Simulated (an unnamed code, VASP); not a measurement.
**SnSe2: VASP beside the unnamed code**

```xyz
3
Lattice="3.9119 0.0000 0.0000 -1.9559 3.3878 0.0000 0.0000 0.0000 30.0650" Properties=species:S:1:pos:R:3 pbc="T T T"
Sn    0.0000    0.0000    9.0000
Se    0.0000    2.2585   10.5488
Se    1.9559    1.1293    7.4512
```

Change from the starting cell: hydrostatic strain +2.0%.

Alike in both runs: task single point; functional r2SCAN; k mesh 12 × 12 × 1; no spin polarisation.

```csv
,VASP,unnamed code
version,VASP 6.6.1,unnamed code
potentials or method,"VASP PAW PBE potentials, release 64 (Sn_d, Se)","plane waves, PAW"
plane-wave cutoff (eV),520,500
occupations,"gaussian, width 0.01 eV",fixed
valence electrons in the cell,26,46
```

|  | VASP | unnamed code | unnamed code less VASP |
| --- | --- | --- | --- |
| gap on the k mesh at the Fermi level (eV) | 1.20 | 1.19 | -0.003 |
| rms of the force components (eV/Å) | 0.005 | 0.000 | -0.0051 |

VASP's potentials were made for PBE, not for r2SCAN. Atom by atom the forces differ by 0.005 eV/Å (rms over components). VASP's potentials hold 26 valence electrons a cell and the unnamed code's 46, so a difference there can come from the potentials and not from the codes. The unnamed code's warnings: xc potential rough in thin density.

Run times:

- unnamed code: 14 s of wall time on 2 threads of an AMD EPYC 7R13 (Zen 3), started by `dft run input.yaml --threads 2 --pin off --max-ram 20275MiB --backend cpu --events-out ev --progress --plain --runs-dir out`.

Each time is that of a single run on a shared host, so it is rough. A time includes anything else that the run computed. The unnamed code was a development build.
